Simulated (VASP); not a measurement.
A run of VASP 6.6.1:

The input INCAR:

```
SYSTEM = I
PREC = Accurate ; ENCUT = 500
EDIFF = 1E-6 ; ISMEAR = -1
SIGMA = 0.03 ; LREAL = .False.
LASPH = .True. ; NELM = 120
ALGO = Normal ; ISIF = 2
LWAVE = .False. ; LCHARG = .True.
GGA = PE ; LELF = .True.
LVHAR = .True. ; NBANDS = 10
GGA_COMPAT = .False.
```

File KPOINTS:

```
regular mesh
0
Gamma
  14 14 14
  0 0 0
```

File POSCAR:

```
I
1.0
   -2.0564247520      2.0564247520      2.0564247520
    2.0564247520     -2.0564247520      2.0564247520
    2.0564247520      2.0564247520     -2.0564247520
I
1
Direct
    0.0000000000      0.0000000000      0.0000000000
```

Potentials or basis: VASP PAW PBE potentials, release 64 (I).

The run is started by

```console
$ cat potpaw_PBE.64/I/POTCAR > POTCAR
$ mpirun -np 1 vasp_std > vasp.out
```

Hardware: 1 thread of Intel Xeon 8481C, with other jobs on the host.

How long does it take, and how much memory?

Wall time 28 s on 1 thread of Intel Xeon 8481C (shared host), peak memory 0.17 GiB. Counts: scf iterations 9, k points 104.
